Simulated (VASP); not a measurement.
Write the native input for VASP 6.6.1 that does the following.

- Task: single point
- Functional: PBE
- Potentials or basis: VASP PAW PBE potentials, release 64 (Si, S, Se)
- Cutoff: 520 eV
- k mesh: 12 × 12 × 1
- Occupations: fermi-dirac, width 0.02 eV
- Spin: non-collinear spin, zero start, spin-orbit coupling
- Starting moments: [[0.0, 0.0, 0.0], [0.0, 0.0, 0.0], [0.0, 0.0, 0.0]] μB
- Dipole correction: yes
- Further INCAR settings: ALGO = Normal; EDIFF = 1e-07; NBANDS = 29

The structure of SiSeS lies in POSCAR:

```
SiSeS
1.0
    3.3346699839      0.0000000000      0.0000000000
   -1.6673349919      2.8879089193      0.0000000000
    0.0000000000      0.0000000000     29.5719780424
Si S Se
1 1 1
Direct
    0.3333333333      0.6666666667      0.3061146310
    0.6666666667      0.3333333333      0.3544136492
    0.6666666667      0.3333333333      0.2524982330
```

The input as run:

INCAR

```
ALGO = Normal ; DIPOL = 0.5 0.5 0.304
EDIFF = 1E-7 ; ENCUT = 520
GGA = PE ; GGA_COMPAT = False
IDIPOL = 3 ; ISIF = 2
ISMEAR = -1 ; LASPH = True
LCHARG = True ; LDIPOL = True
LORBIT = 11 ; LORBMOM = True
LREAL = False ; LSORBIT = True
LVACPOTAV = True ; LVHAR = True
LWAVE = False ; MAGMOM = 0 0 0 0 0 0 0 0 0
NBANDS = 29 ; NELM = 150
PREC = Accurate ; SIGMA = 0.02
```

KPOINTS

```
k-points
0
Gamma
  12 12 1
```

Potentials or basis: VASP PAW PBE potentials, release 64 (Si, S, Se).

Run with:

```bash
$ cat potpaw_PBE.64/Si/POTCAR potpaw_PBE.64/S/POTCAR potpaw_PBE.64/Se/POTCAR > POTCAR
$ mpirun -np 1 vasp_ncl > vasp.out
```

Results of the run:

```json
{
 "Largest force": "0.537 eV/Å",
 "Net moment": "0.00 μB per cell",
 "Valence electrons inside the program's atomic spheres": "Si 1.43; S 3.69; Se 3.85",
 "Work function of the upper face": "5.41 eV",
 "Work function of the lower face": "5.04 eV"
}
```

Run time: 15 min on 1 thread of Intel(R) Xeon(R) Platinum 8488C (Sapphire Rapids) (shared host), peak memory 1.3 GiB.
